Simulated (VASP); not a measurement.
Ge:

```
Ge
1.0
     0.00000    2.93720    2.93720
     2.93720    0.00000    2.93720
     2.93720    2.93720    0.00000
Ge
2
Direct
  0.00000 0.00000 0.00000
  0.25000 0.25000 0.25000
```

This cell differs from its parent crystal: volume scaled by 1.06.

Base run:

| Quantity | Value |
| --- | --- |
| Program | VASP 6.6.1 |
| Functional | PBE |
| Potentials or basis | VASP PAW PBE potentials, release 64 (Ge_d) |
| Cutoff | 520 eV |
| k mesh | 11 × 11 × 11 |
| Occupations | fermi-dirac, width 0.05 eV |
| Spin | no spin polarisation |

Its results: band gap on the k mesh zero (band 14 reaches 3.96 eV, above the bottom of band 15 at 3.84 eV); pressure -3.0 GPa.

The run is repeated on the same cell with these changes: functional from PBE to revPBE; occupations from fermi-dirac, width 0.05 eV to methfessel-paxton, width 0.025 eV. What comes out?

Band gap on the k mesh zero (band 14 reaches 4.04 eV, above the bottom of band 15 at 3.98 eV); pressure -2.0 GPa.

Caveats: the PAW data sets were made with another functional, which shifts forces and pressure a little (some runs).

Cost: of two timed runs behind this (inputs of 2 atoms), the shorter took 18 s of wall time and the longer 19 s, on one MPI rank of Intel Xeon 6975P-C (Granite Rapids). Launch command: `mpirun -np 1 vasp_std > vasp.out`. The hosts were shared with other jobs.
